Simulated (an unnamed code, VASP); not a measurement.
## Se in VASP and in the unnamed code

POSCAR

```
Se
1.0
    4.3551700000      0.0000000000      0.0000000000
   -2.1775850000      3.7716878578      0.0000000000
    0.0000000000      0.0000000000      4.9494500000
Se
3
Direct
    0.2170000000      0.0000000000      0.1666666667
    0.0000000000      0.2170000000      0.8333333333
    0.7896283322      0.7962566644      0.5000000000
```

Contents of INCAR.step1:

```
SYSTEM = Se
PREC = Accurate ; ENCUT = 520
ISMEAR = 0 ; SIGMA = 0.05
LREAL = .False. ; LASPH = .True.
NELM = 100 ; NBANDS = 16
GGA = PE ; ALGO = Normal
EDIFF = 1E-4 ; LWAVE = .True.
LCHARG = .False.
```

Contents of INCAR.step2:

```
SYSTEM = Se
PREC = Accurate ; ENCUT = 520
EDIFF = 1E-7 ; ISMEAR = 0
SIGMA = 0.05 ; LREAL = .False.
LASPH = .True. ; NELM = 100
ALGO = Normal ; ISIF = 2
LWAVE = .False. ; LCHARG = .True.
METAGGA = R2SCAN ; LMIXTAU = .True.
LELF = .True. ; LVHAR = .True.
NBANDS = 16 ; ISTART = 1
```

KPOINTS

```
regular mesh
0
Gamma
  9 9 6
  0 0 0
```

Input for the unnamed code:

```yaml
crystal:
  lattice:
    - [4.35517, 0.0, 0.0]
    - [-2.177585, 3.7716878578, 0.0]
    - [0.0, 0.0, 4.94945]
  atoms:
    - { symbol: Se, position: [0.217, 0.0, 0.1666666667] }
    - { symbol: Se, position: [0.0, 0.217, 0.8333333333] }
    - { symbol: Se, position: [0.7896283322, 0.7962566644, 0.5] }
basis:
  ecutwfc: 500
  fft_grid_basis: typed
kpoints:
  mp_grid: { grid: [9, 9, 6] }
hamiltonian:
  xc: r2scan
  pseudopotentials: { kind: paw }
scf:
  occupations: { method: gaussian, width: 0.05 }
output:
  forces: true
  stress: true
  eigenvalues: true
  bader: true
  write_density: true
  volumetric_format: npy
```

Alike in both runs: task single point; functional r2SCAN; k mesh 9 × 9 × 6; occupations gaussian, width 0.05 eV; no spin polarisation.

|  | VASP | unnamed code |
| --- | --- | --- |
| version | VASP 6.6.1 | unnamed code |
| potentials or method | VASP PAW PBE potentials, release 64 (Se) | scalar-relativistic, plane waves, PAW |
| plane-wave cutoff (eV) | 520 | 500 |
| valence electrons in the cell | 18 | 48 |

|  | VASP | unnamed code | unnamed code less VASP |
| --- | --- | --- | --- |
| gap on the k mesh at the Fermi level (eV) | 1.17 | 1.19 | +0.013 |
| pressure (GPa) | 5.1 | 5.1 | 0.00 |
| traceless stress, the component that is largest in VASP (GPa) | 1.44 | 1.45 | +0.009 |
| rms of the force components (eV/Å) | 0.664 | 0.659 | -0.0051 |

VASP's potentials were made for PBE, not for r2SCAN. Atom by atom the forces differ by 0.005 eV/Å (rms over components). VASP's potentials hold 18 valence electrons a cell and the unnamed code's 48, so a difference there can come from the potentials and not from the codes.

Time and hardware:

|  | VASP | unnamed code |
| --- | --- | --- |
| wall time | not given | 242 s |
| run on | 1 core | 1 thread |
| processor | Intel Xeon 6975P-C (Granite Rapids) | Arm Neoverse N1 |
| launch command | `mpirun -np 1 vasp_std > vasp.out` | `dft run input.yaml --threads 1 --pin off --max-ram 2560MiB --backend cpu --events-out ev --progress --plain --runs-dir out` |

Each time is that of a single run on a shared host, so it is rough. A time includes anything else that the run computed. The unnamed code was a development build.
